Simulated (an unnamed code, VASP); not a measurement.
## One calculation of GaP, two programs

Contents of INCAR:

```
  PREC = Accurate
  ENCUT = 400
  EDIFF = 1E-6
  ISMEAR = 0
  SIGMA = 0.05
  LREAL = False
  LASPH = True
  NELM = 120
  ALGO = Normal
  ISIF = 2
  LWAVE = False
  LCHARG = False
  LDIPOL = True
  IDIPOL = 3
  DIPOL = 0.5 0.5 0.359
  GGA = PE
  IVDW = 12
  NBANDS = 26
  GGA_COMPAT = False
  NELMDL = -8
```

Contents of KPOINTS:

```
regular mesh
0
Gamma
  9 9 1
```

File POSCAR:

```
GaP
1.0
    3.8810979877      0.0000000000      0.0000000000
   -1.9405489939      3.3611294519      0.0000000000
    0.0000000000      0.0000000000     18.2908083458
Ga P
2 2
Direct
    0.3333333333      0.6666666667      0.2676428554
    1.0000000000      0.0000000000      0.4729593237
    0.6666666667      0.3333333333      0.2460252119
    0.6666666667      0.3333333333      0.4513416803
```

Input for the unnamed code:

```yaml
crystal:
  lattice:
    - [3.8810979877, 0.0, 0.0]
    - [-1.9405489939, 3.3611294519, 0.0]
    - [0.0, 0.0, 18.2908083458]
  atoms:
    - { symbol: Ga, position: [0.3333333333, 0.6666666667, 0.2676428554] }
    - { symbol: P, position: [0.6666666667, 0.3333333333, 0.2460252119] }
    - { symbol: Ga, position: [1.0, 0.0, 0.4729593237] }
    - { symbol: P, position: [0.6666666667, 0.3333333333, 0.4513416803] }
basis:
  ecutwfc: 420
kpoints:
  mp_grid: { grid: [9, 9, 1] }
hamiltonian:
  xc: pbe
  dispersion: d3bj
scf:
  occupations: { method: gaussian, width: 0.05 }
output:
  forces: true
  eigenvalues: true
efield:
  axis: 3
  dipole_correction: true
  ramp_width: 0.04
```

Alike in both runs: task single point; functional PBE; dispersion D3(BJ); k mesh 9 × 9 × 1; occupations gaussian, width 0.05 eV; no spin polarisation.

|  | VASP | unnamed code |
| --- | --- | --- |
| version | VASP 6.6.1 | unnamed code |
| potentials or method | VASP PAW PBE potentials, release 64 (Ga_d, P), cutoff 400 eV | scalar-relativistic, plane waves, PAW |
| valence electrons in the cell | 36 | 36 |

The unnamed code gave:

- gap on the k mesh at the Fermi level (eV): 0.75
- least direct gap on the mesh (eV): 1.15
- rms of the force components (eV/Å): 0.081

Q: What did VASP give for the same quantities?

A: gap on the k mesh at the Fermi level (eV): 0.76; least direct gap on the mesh (eV): 1.15; rms of the force components (eV/Å): 0.082.

Run times:

- unnamed code: 6.4 s of wall time on 1 thread of an Arm Neoverse V2, started by `dft run input.yaml --threads 1 --pin off --max-ram 3072MiB --backend cpu --events-out ev --progress --plain --runs-dir out`.

Each run was timed once on a shared host, so it is rough. A time includes anything else that the run computed. The unnamed code was a development build. These times show the scale of the cost.
